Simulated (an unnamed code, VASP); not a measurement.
La in VASP and in the unnamed code

```
La
1.0
     3.66135    0.00000    0.00000
    -1.83067    3.17082    0.00000
     0.00000    0.00000   11.71110
La
4
Direct
  0.00000 0.00000 0.00000
  0.00000 0.00000 0.50000
  0.33333 0.66667 0.75000
  0.66667 0.33333 0.25000
```

Alike in both runs: functional PBEsol; k mesh 15 × 15 × 4; occupations gaussian, width 0.1 eV; no spin polarisation.

The unnamed code relaxed the structure, and its values are those at the end. VASP's run is a single point on that final structure, the one shown.

|  | VASP | unnamed code |
| --- | --- | --- |
| version | VASP 6.6.1 | unnamed code |
| potentials or method | VASP PAW PBE potentials, release 64 (La) | scalar-relativistic, plane waves, PAW |
| plane-wave cutoff (eV) | 520 | 420 |
| valence electrons in the cell | 44 | 44 |

```tsv
	VASP	unnamed code	unnamed code less VASP
gap on the k mesh at the Fermi level (eV)	none	none	-
pressure (GPa)	0.0	0.0	-0.01
```

VASP's potentials were made for PBE, not for PBEsol. A gap of «none» marks a metal or a gap that the smearing closes. With one functional, cell and mesh, what is left measures potentials, basis and numerics.

Neither program's run includes spin-orbit coupling.

Cost of the runs:

|  | VASP | unnamed code |
| --- | --- | --- |
| wall time | not given | 88 s |
| run on | 1 core | 2 threads |
| processor | Intel Xeon Platinum 8259CL (Skylake/Cascade Lake) | Intel Xeon at 2.7 GHz |
| launch command | `mpirun -np 1 vasp_std > vasp.out` | `dft run input.yaml --threads 2 --pin off --max-ram 5120MiB --backend cpu --events-out ev --progress --plain --runs-dir out` |

Each time is that of a single run on a host shared with other jobs, which can slow it. The unnamed code's time covers its whole relaxation, of 6 steps. The unnamed code was a development build. These times show the scale of the cost.
